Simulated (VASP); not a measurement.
# CdSi27C26 (a cell with a defect) in VASP: relaxation of the atoms with PBE

Aim: the relaxation of the atoms of CdSi27C26 (a cell with a defect) with PBE.

Everything below comes from runs of VASP 6.6.1. Logs are shortened: lines on timing, memory, paths and dates and some standing lists are left out, and cuts for length are marked.

### 1 The cell of the first run

The cell holds a defect, 54 atoms: a = 9.245 Å, b = 9.245 Å, c = 9.245 Å, α = 60.00°, β = 60.00°, γ = 60.00°.

### 2 Relaxation of the atoms, PBE

File INCAR:

```
ALGO = Normal ; EDIFF = 1E-6
EDIFFG = -0.03 ; ENCUT = 520
GGA = PE ; IBRION = 2
ISIF = 2 ; ISMEAR = -1
LASPH = True ; LCHARG = False
LREAL = Auto ; LUSENCCL = False
LWAVE = False ; NELECT = 226.0
NELM = 100 ; NSW = 60
PREC = Accurate ; SIGMA = 0.01
```

File KPOINTS:

```
k-points
0
Gamma
  3 3 3
```

File POSCAR:

```
CdSi27C26
1.0
    0.0000000000      6.5370000000      6.5370000000
    6.5370000000      0.0000000000      6.5370000000
    6.5370000000      6.5370000000      0.0000000000
Si Cd C
27 1 26
Direct
    0.0000000000      0.0000000000      0.0000000000
    0.0000000000      0.0000000000      0.3333333333
    0.0000000000      0.0000000000      0.6666666667
    0.0000000000      0.3333333333      0.0000000000
    0.0000000000      0.3333333333      0.3333333333
    0.0000000000      0.3333333333      0.6666666667
    0.0000000000      0.6666666667      0.0000000000
    0.0000000000      0.6666666667      0.3333333333
    0.0000000000      0.6666666667      0.6666666667
    0.3333333333      0.0000000000      0.0000000000
    0.3333333333      0.0000000000      0.3333333333
    0.3333333333      0.0000000000      0.6666666667
    0.3333333333      0.3333333333      0.0000000000
    0.3333333333      0.3333333333      0.3333333333
    0.3333333333      0.3333333333      0.6666666667
    0.3333333333      0.6666666667      0.0000000000
    0.3333333333      0.6666666667      0.3333333333
    0.3333333333      0.6666666667      0.6666666667
    0.6666666667      0.0000000000      0.0000000000
    0.6666666667      0.0000000000      0.3333333333
    0.6666666667      0.0000000000      0.6666666667
    0.6666666667      0.3333333333      0.0000000000
    0.6666666667      0.3333333333      0.3333333333
    0.6666666667      0.3333333333      0.6666666667
    0.6666666667      0.6666666667      0.0000000000
    0.6666666667      0.6666666667      0.3333333333
    0.6666666667      0.6666666667      0.6666666667
    0.0833333333      0.0833333333      0.0833333333
    0.0833333333      0.0833333333      0.4166666667
    0.0833333333      0.0833333333      0.7500000000
    0.0833333333      0.4166666667      0.0833333333
    0.0833333333      0.4166666667      0.4166666667
    0.0833333333      0.4166666667      0.7500000000
    0.0833333333      0.7500000000      0.0833333333
    0.0833333333      0.7500000000      0.4166666667
    0.0833333333      0.7500000000      0.7500000000
    0.4166666667      0.0833333333      0.0833333333
    0.4166666667      0.0833333333      0.4166666667
    0.4166666667      0.0833333333      0.7500000000
    0.4166666667      0.4166666667      0.0833333333
    0.4166666667      0.4166666667      0.4166666667
    0.4166666667      0.4166666667      0.7500000000
    0.4166666667      0.7500000000      0.0833333333
    0.4166666667      0.7500000000      0.4166666667
    0.4166666667      0.7500000000      0.7500000000
    0.7500000000      0.0833333333      0.0833333333
    0.7500000000      0.0833333333      0.4166666667
    0.7500000000      0.0833333333      0.7500000000
    0.7500000000      0.4166666667      0.0833333333
    0.7500000000      0.4166666667      0.4166666667
    0.7500000000      0.4166666667      0.7500000000
    0.7500000000      0.7500000000      0.0833333333
    0.7500000000      0.7500000000      0.4166666667
    0.7500000000      0.7500000000      0.7500000000
```

Potentials or basis: VASP PAW PBE potentials, release 64 (Si, Cd, C).

Command:

```console
$ cat potpaw_PBE.64/Si/POTCAR potpaw_PBE.64/Cd/POTCAR potpaw_PBE.64/C/POTCAR > POTCAR
$ mpirun -np 1 vasp_std > vasp.out
```

OUTCAR:

```text
EDIFF = 1E-6
   EDIFFG = -0.03
   ENCUT = 520
   GGA = PE
   IBRION = 2
   ISIF = 2
   ISMEAR = -1
   LASPH = True
   LREAL = Auto
   NELECT = 226.0
   NELM = 100
   NSW = 60
   PREC = Accurate

 ion  position               nearest neighbor table
   1  0.000  0.000  0.000-  28 1.89  30 1.89  34 1.89  46 1.89   7 3.08   8 3.08  10 3.08  12 3.08
                            16 3.08  19 3.08  20 3.08  22 3.08   2 3.08   3 3.08   4 3.08   6 3.08
   2  0.000  0.000  0.333-  28 1.89  29 1.89  35 1.89  47 1.89  10 3.08  11 3.08  17 3.08  20 3.08
                            23 3.08   1 3.08   4 3.08   5 3.08   8 3.08  21 3.08   9 3.08   3 3.08
   3  0.000  0.000  0.667-  30 1.89  29 1.89  36 1.89  48 1.89  12 3.08  18 3.08  19 3.08  21 3.08
                            24 3.08   1 3.08   6 3.08   7 3.08   9 3.08  11 3.08   5 3.08   2 3.08
   4  0.000  0.333  0.000-  28 1.89  31 1.89  33 1.89  49 1.89  10 3.08  13 3.08  15 3.08  22 3.08
                            23 3.08   1 3.08   2 3.08   5 3.08   6 3.08   9 3.08  25 3.08   7 3.08
   5  0.000  0.333  0.333-  29 1.89  31 1.89  50 1.89  32 1.89  14 3.08  23 3.08   2 3.08   4 3.08
                            11 3.08  13 3.08   3 3.08   7 3.08  24 3.08  26 3.08   6 3.08   8 3.08
   6  0.000  0.333  0.667-  30 1.89  32 1.89  33 1.89  51 1.89  15 3.08  22 3.08  24 3.08   1 3.08
                             3 3.08   4 3.08  12 3.08  14 3.08  27 3.08   8 3.08   9 3.08   5 3.08
   7  0.000  0.667  0.000-  34 1.89  31 1.89  36 1.89  52 1.89  16 3.08  18 3.08  19 3.08  25 3.08
                            26 3.08   1 3.08   3 3.08   8 3.08   9 3.08  13 3.08   5 3.08   4 3.08
   8  0.000  0.667  0.333-  32 1.89  34 1.89  35 1.89  53 1.89  17 3.08  20 3.08  26 3.08   1 3.08
                             2 3.08   7 3.08  16 3.08  14 3.08  27 3.08   5 3.08   9 3.08   6 3.08
   9  0.000  0.667  0.667-  36 1.89  35 1.89  33 1.89  54 1.89  25 3.08  27 3.08   3 3.08   7 3.08
[... 62 lines left out ...]
  53  0.750  0.750  0.417-   8 1.89  20 1.89  26 1.89  27 1.89
  54  0.750  0.750  0.750-  27 1.89  21 1.89  25 1.89   9 1.89

  LATTYP: Found a face centered cubic cell.
 ALAT       =    13.0740000000

  Lattice vectors:

 A1 = (   0.0000000000,   6.5370000000,   6.5370000000)
 A2 = (   6.5370000000,   0.0000000000,   6.5370000000)
 A3 = (   6.5370000000,   6.5370000000,   0.0000000000)

Analysis of symmetry for initial positions (statically):
=====================================================================
 Subroutine PRICEL returns:
 Original cell was already a primitive cell.

 Routine SETGRP: Setting up the symmetry group for a
 face centered cubic supercell.

 Subroutine GETGRP returns: Found 24 space group operations
 (whereof  6 operations were pure point group operations)
 out of a pool of 48 trial point group operations.

The static configuration has the point symmetry C_3v.
 The point group associated with its full space group is T_d .

Analysis of symmetry for dynamics (positions and initial velocities):
=====================================================================
 Subroutine PRICEL returns:
 Original cell was already a primitive cell.

 Routine SETGRP: Setting up the symmetry group for a
 face centered cubic supercell.

 Subroutine GETGRP returns: Found 24 space group operations
 (whereof  6 operations were pure point group operations)
 out of a pool of 48 trial point group operations.

The dynamic configuration has the point symmetry C_3v.
 The point group associated with its full space group is T_d .

 Subroutine INISYM returns: Found 24 space group operations
 (whereof  6 operations are pure point group operations),
 and found     1 'primitive' translations

----------------------------------------------------------------------------------------

                                     Primitive cell

  volume of cell :     558.6830

  direct lattice vectors                    reciprocal lattice vectors
     0.000000000  6.537000000  6.537000000    -0.076487685  0.076487685  0.076487685
     6.537000000  0.000000000  6.537000000     0.076487685 -0.076487685  0.076487685
     6.537000000  6.537000000  0.000000000     0.076487685  0.076487685 -0.076487685

  length of vectors
     9.244714057  9.244714057  9.244714057     0.132480557  0.132480557  0.132480557

  position of ions in fractional coordinates (direct lattice)
     0.000000000  0.000000000  0.000000000
     0.000000000  0.000000000  0.333333333
     0.000000000  0.000000000  0.666666667
     0.000000000  0.333333333  0.000000000
     0.000000000  0.333333333  0.333333333
     0.000000000  0.333333333  0.666666667
[... 46 lines left out ...]
     0.750000000  0.750000000  0.416666667
     0.750000000  0.750000000  0.750000000

[... 100 lines left out ...]
   ICHARG =      2    charge: 1-file 2-atom 10-const
   ISPIN  =      1    spin polarized calculation?
   LNONCOLLINEAR =      F non collinear calculations
   LSORBIT =      F    spin-orbit coupling
   LASPH  =      T    aspherical Exc in radial PAW
   ENCUT  =  520.0 eV  38.22 Ry    6.18 a.u.  17.19 17.19 17.19*2*pi/ulx,y,z
   NELM   =    100;   NELMIN=  2; NELMDL= -5     # of ELM steps
   EDIFF  = 0.1E-05   stopping-criterion for ELM
   LREAL  =      T    real-space projection
   EDIFFG = -.3E-01   stopping-criterion for IOM
   NSW    =     60    number of steps for IOM
   IBRION =      2    ionic relax: 0-MD 1-quasi-New 2-CG
   NFREE  =      1    steps in history (QN), initial steepest desc. (CG)
   ISIF   =      2    stress and relaxation
   ISYM   =      2    0-nonsym 1-usesym 2-fastsym
   POTIM  = 0.5000    time-step for ionic-motion
   TEBEG  =    0.0;   TEEND  =   0.0 temperature during run
   PSTRESS=    0.0 pullay stress
   NELECT =     226.0000    total number of electrons
   NUPDOWN=      -1.0000    fix difference up-down
   EMIN   =  10.00;   EMAX   =-10.00  energy-range for DOS
   EFERMI =   0.00;   METHOD = LEGACY
   ISMEAR =    -1;   SIGMA  =   0.01  broadening in eV -4-tet -1-fermi 0-gaus
   EFERMI_NEDOS =   21; number of points for ismear=-14 and -15
   IALGO  =     38    algorithm
   IMIX   =      4    mixing-type and parameters
     AMIX     =   0.40;   BMIX     =  1.00
     AMIX_MAG =   1.60;   BMIX_MAG =  1.00
  volume/ion in A,a.u.               =      10.35        69.82
  Fermi-wavevector in a.u.,A,eV,Ry     =   1.210754  2.287993 19.945116  1.465925
  Thomas-Fermi vector in A             =   2.346291
   LORBIT       =      0    0 simple, 1 ext, 2 COOP (PROOUT), +10 PAW based schemes
   GGA     = PE    functional components
   LHFCALC =     F    Hartree Fock is set to
   AEXX    =    0.0000 exact exchange contribution
   IVDW    =     0    specifies the selected vdW correction
   LEPSILON=     F    determine dielectric tensor
   LRPA    =     F    only Hartree local field effects (RPA)
 conjugate gradient relaxation of ions
 non-spin polarized calculation
  energy-cutoff  :      520.00
  volume of cell :      558.68
 maximum number of plane-waves:     15070
 NGX is ok and might be reduce to    70

--------------------------------------- Ionic step        1  -------------------------------------------

 number of electron     226.0000001 magnetization

 Free energy of the ion-electron system (eV)
  ---------------------------------------------------
  ext. energy  EPLUGINS =         0.00000000
  ---------------------------------------------------
  free energy    TOTEN  =      -359.30300295 eV

  energy without entropy =     -359.29728336  energy(sigma->0) =     -359.30014315

 E-fermi :   9.8786     XC(G=0): -11.5035

 val. band max:        9.8639540362   @ k =   0.3333   0.0000   0.0000
 cond. band min:      10.0504507171   @ k =   0.0000   0.0000   0.0000
 fundamental gap:      0.1864966809
 Fermi energy:         9.8786126846

 k-point     1 :       0.0000    0.0000    0.0000
  band No.  band energies     occupation
      1      -7.2540      2.00000
      2      -5.2814      2.00000
      3      -5.2495      2.00000
      4      -5.2495      2.00000
      5      -5.2495      2.00000
      6      -5.2017      2.00000
[... 501 lines left out ...]
    124      13.2873      0.00000
    125      13.3727      0.00000
 [bands above 125 left out]

------------------------ aborting loop because EDIFF is reached ----------------------------------------

  FORCE on cell =-STRESS in cart. coord.  units (eV):
  Direction    XX          YY          ZZ          XY          YZ          ZX
  --------------------------------------------------------------------------------------
  -------------------------------------------------------------------------------------
  Total       82.7645006     82.7645006     82.7645006     -0.0000000      0.0000000     -0.0000000
  in kB      237.3499972    237.3499972    237.3499972     -0.0000000      0.0000000     -0.0000000
  external PRESSURE =     237.3499972 kB  Pullay stress =       0.0000000 kB
[... 245 lines left out ...]
  FREE ENERGIE OF THE ION-ELECTRON SYSTEM (eV)
  ---------------------------------------------------
  free  energy   TOTEN  =      -367.5734495344 eV

  energy  without entropy=     -367.5550138398  energy(sigma->0) =     -367.56423169

[... ionic steps 4 to 9 ...]

--------------------------------------- Ionic step       10  -------------------------------------------

 number of electron     226.0000001 magnetization

------------------------ aborting loop because EDIFF is reached ----------------------------------------
[... 171 lines left out ...]
--------------------------------------- Ionic step       12  -------------------------------------------

 number of electron     226.0000000 magnetization

 Free energy of the ion-electron system (eV)
  ---------------------------------------------------
  ext. energy  EPLUGINS =         0.00000000
  ---------------------------------------------------
  free energy    TOTEN  =      -367.99044377 eV

  energy without entropy =     -367.97882185  energy(sigma->0) =     -367.98463281

 E-fermi :  10.2137     XC(G=0): -11.5198

 val. band max:       10.1809379525   @ k =  -0.3333   0.3333   0.0000
 cond. band min:      10.2209271402   @ k =  -0.3333   0.3333   0.0000
 fundamental gap:      0.0399891877
 Fermi energy:        10.2136835128

 k-point     1 :       0.0000    0.0000    0.0000
  band No.  band energies     occupation
      1      -7.3946      2.00000
      2      -5.5065      2.00000
      3      -5.5065      2.00000
      4      -5.5065      2.00000
      5      -5.3915      2.00000
      6      -5.2806      2.00000
[... 501 lines left out ...]
    124      12.9787      0.00000
    125      13.1047      0.00000
 [bands above 125 left out]

------------------------ aborting loop because EDIFF is reached ----------------------------------------

  FORCE on cell =-STRESS in cart. coord.  units (eV):
  Direction    XX          YY          ZZ          XY          YZ          ZX
  --------------------------------------------------------------------------------------
  -------------------------------------------------------------------------------------
  Total       60.1609781     60.1609781     60.1609781      0.0000000     -0.0000000     -0.0000000
  in kB      172.5281718    172.5281718    172.5281718      0.0000000     -0.0000000     -0.0000000
  external PRESSURE =     172.5281718 kB  Pullay stress =       0.0000000 kB
[... 69 lines left out ...]
  FREE ENERGIE OF THE ION-ELECTRON SYSTEM (eV)
  ---------------------------------------------------
  free  energy   TOTEN  =      -367.9904437725 eV

  energy  without entropy=     -367.9788218512  energy(sigma->0) =     -367.98463281

 reached required accuracy - stopping structural energy minimisation
```

It took 17 min on 1 × NVIDIA H100 80GB with 1 thread of AMD EPYC 7R13 (Zen 3), shared host; peak memory 1.7 GiB.

Results:

| Quantity | Value |
| --- | --- |
| Free energy | -367.9904 eV |
| Energy gained by relaxing | 160.9 meV/atom |
| Ionic steps | 12 |
| Largest force after relaxing | 0.027 eV/Å |

Forces on the atoms (eV/Å):
```
Si  -0.012 -0.012 -0.012
Si   0.012  0.012 -0.012
Si   0.000  0.000  0.016
Si   0.012 -0.012  0.012
Si   0.008 -0.005 -0.005
Si   0.005 -0.008 -0.005
Si   0.000  0.016  0.000
Si   0.005 -0.005 -0.008
Si  -0.016  0.000  0.000
Si  -0.012  0.012  0.012
Si  -0.005  0.008 -0.005
Si  -0.008  0.005 -0.005
Si  -0.005 -0.005  0.008
Si   0.000  0.000  0.000
Si   0.005  0.005  0.008
Si  -0.008 -0.005  0.005
Si   0.005  0.008  0.005
Si  -0.013  0.013  0.013
Si   0.016  0.000  0.000
Si  -0.005  0.005 -0.008
Si   0.000 -0.016  0.000
Si  -0.005 -0.008  0.005
Si   0.008  0.005  0.005
Si   0.013 -0.013  0.013
Si   0.000  0.000 -0.016
Si   0.013  0.013 -0.013
Si  -0.013 -0.013 -0.013
Cd   0.000  0.000  0.000
C   -0.001 -0.001  0.005
C    0.001  0.001  0.005
C   -0.001  0.005 -0.001
C    0.014 -0.014 -0.014
C   -0.005  0.001 -0.001
C    0.001  0.005  0.001
C   -0.005 -0.001  0.001
C    0.016 -0.016 -0.016
C    0.005 -0.001 -0.001
C   -0.014  0.014 -0.014
C    0.001 -0.005 -0.001
C   -0.014 -0.014  0.014
C    0.014  0.014  0.014
C    0.000  0.000 -0.018
C    0.001 -0.001 -0.005
C    0.000 -0.018  0.000
C    0.018  0.000  0.000
C    0.005  0.001  0.001
C   -0.001 -0.005  0.001
C   -0.016  0.016 -0.016
C   -0.001  0.001 -0.005
C   -0.018  0.000  0.000
C    0.000  0.018  0.000
C   -0.016 -0.016  0.016
C    0.000  0.000  0.018
C    0.016  0.016  0.016
```

The path:
```tsv
step	energy change (eV)	largest force (eV/Å)	pressure (GPa)
1	0.0000	13.9848	23.73
2	-6.9165	1.8106	17.48
3	-8.2704	1.1696	17.93
4	-8.2783	1.1999	17.73
5	-8.2822	1.1857	17.79
6	-8.6235	0.4317	17.37
7	-8.6447	0.3480	17.42
8	-8.6785	0.1637	17.38
9	-8.6812	0.1348	17.38
10	-8.6856	0.0789	17.33
11	-8.6864	0.0585	17.29
12	-8.6874	0.0269	17.25
```

Final structure:
```
CELL_PARAMETERS angstrom
0.00000 6.53700 6.53700
6.53700 0.00000 6.53700
6.53700 6.53700 0.00000
ATOMIC_POSITIONS crystal
Si 0.98105 0.98105 0.98105
Si 0.98105 0.98105 0.39018
Si 0.99910 0.99910 0.66757
Si 0.98105 0.39018 0.98105
Si 0.00024 0.33364 0.33364
Si 0.00024 0.33364 0.66580
Si 0.99910 0.66757 0.99910
Si 0.00024 0.66580 0.33364
Si 0.99910 0.66757 0.66757
Si 0.39018 0.98105 0.98105
Si 0.33364 0.00024 0.33364
Si 0.33364 0.00024 0.66580
Si 0.33364 0.33364 0.00024
Si 0.33333 0.33333 0.33333
Si 0.33364 0.33364 0.66580
Si 0.33364 0.66580 0.00024
Si 0.33364 0.66580 0.33364
Si 0.33281 0.66684 0.66684
Si 0.66757 0.99910 0.99910
Si 0.66580 0.00024 0.33364
Si 0.66757 0.99910 0.66757
Si 0.66580 0.33364 0.00024
Si 0.66580 0.33364 0.33364
Si 0.66684 0.33281 0.66684
Si 0.66757 0.66757 0.99910
Si 0.66684 0.66684 0.33281
Si 0.66684 0.66684 0.66684
Cd 0.08333 0.08333 0.08333
C 0.08536 0.08536 0.42160
C 0.08536 0.08536 0.74102
C 0.08536 0.42160 0.08536
C 0.08326 0.41669 0.41669
C 0.08536 0.42160 0.74102
C 0.08536 0.74102 0.08536
C 0.08536 0.74102 0.42160
C 0.08508 0.74942 0.74942
C 0.42160 0.08536 0.08536
C 0.41669 0.08326 0.41669
C 0.42160 0.08536 0.74102
C 0.41669 0.41669 0.08326
C 0.41669 0.41669 0.41669
C 0.41663 0.41663 0.75004
C 0.42160 0.74102 0.08536
C 0.41663 0.75004 0.41663
C 0.41663 0.75004 0.75004
C 0.74102 0.08536 0.08536
C 0.74102 0.08536 0.42160
C 0.74942 0.08508 0.74942
C 0.74102 0.42160 0.08536
C 0.75004 0.41663 0.41663
C 0.75004 0.41663 0.75004
C 0.74942 0.74942 0.08508
C 0.75004 0.75004 0.41663
C 0.74942 0.74942 0.74942
```

Caveat: the cell carries a net charge on a neutralising background, which shifts energy and pressure; the cell is charged against a uniform background, so pressure and absolute levels hang on convention.
